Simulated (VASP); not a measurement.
Wanted: the native input for a VASP 6.6.1 run.

| Quantity | Value |
| --- | --- |
| Task | single point |
| Functional | PBE |
| Potentials or basis | VASP PAW PBE potentials, release 64 (Ta_pv) |
| Cutoff | 500 eV |
| k mesh | 14 × 14 × 14 |
| Occupations | fermi-dirac, width 0.05 eV |
| Spin | no spin polarisation |
| Dipole correction | no |
| Further INCAR settings | ALGO = Normal; EDIFF = 1e-06; NBANDS = 12 |

The structure of Ta lies in POSCAR:

```
Ta
1.0
    0.0000000000      2.0971529807      2.0971529807
    2.0971529807      0.0000000000      2.0971529807
    2.0971529807      2.0971529807      0.0000000000
Ta
1
Direct
    0.0000000000      0.0000000000      0.0000000000
```

This cell differs from its parent crystal: volume scaled by 0.98.

The input as run:

INCAR

```
SYSTEM = Ta
PREC = Accurate
ENCUT = 500
EDIFF = 1E-6
ISMEAR = -1
SIGMA = 0.05
LREAL = .False.
LASPH = .True.
NELM = 120
ALGO = Normal
ISIF = 2
LWAVE = .False.
LCHARG = .False.
GGA = PE
NBANDS = 12
GGA_COMPAT = .False.
```

KPOINTS

```
Automatic mesh
0
Gamma
  14 14 14
  0 0 0
```

Potentials or basis: VASP PAW PBE potentials, release 64 (Ta_pv).

Launch:

```console
$ cat potpaw_PBE.64/Ta_pv/POTCAR > POTCAR
$ mpirun -np 1 vasp_std > vasp.out
```

Results of the run:

| Property | Result |
| --- | --- |
| Pressure | 4.0 GPa |

It took 24 s on 1 thread of Intel Xeon 8259CL, with other jobs on the host, peak memory 0.15 GiB.
